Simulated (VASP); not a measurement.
Here is a VASP 6.6.1 calculation.

INCAR

```
SYSTEM = C
PREC = Accurate
ENCUT = 600
EDIFF = 1E-6
ISMEAR = -1
SIGMA = 0.3
LREAL = .False.
LASPH = .True.
NELM = 120
ALGO = Normal
ISIF = 2
LWAVE = .False.
LCHARG = .True.
GGA = PE
IVDW = 13
LELF = .True.
LVHAR = .True.
NBANDS = 16
GGA_COMPAT = .False.
```

File KPOINTS:

```
regular mesh
0
Gamma
  11 11 4
  0 0 0
```

Contents of POSCAR:

```
C
1.0
    2.4782060403      0.0000000000      0.0000000000
   -1.2391030202      2.1461896402      0.0000000000
    0.0000000000      0.0000000000      6.8125583053
C
4
Direct
    0.0000000000      0.0000000000      0.0000000000
    0.0000000000      0.0000000000      0.5000000000
    0.3333333333      0.6666666667      0.0050000000
    0.6666666667      0.3333333333      0.5050000000
```

Potentials or basis: VASP PAW PBE potentials, release 64 (C).

Run with:

```bash
$ cat potpaw_PBE.64/C/POTCAR > POTCAR
$ mpirun -np 1 vasp_std > vasp.out
```

Task: Estimate the dispersion energy per atom.

Result: -0.170 eV.

Task: What does it give for the pressure?

Result: -6.0 GPa.

Task: Estimate the largest force.

Result: 0.568 eV/Å.

Stress tensor (GPa, compression positive):
```
-8.43  0.00  0.00
 0.00 -8.43  0.00
 0.00  0.00 -1.19
```

Caveat: the stress differs along the axes, from -8 to -1 GPa; so wide a smearing shifts energies and pressures.

Time and hardware: the PBE+D4 single point behind this (4 atoms in its input) needed 28 s (wall time) on one MPI rank of Intel Xeon 8481C. The host was shared, so the time is rough.
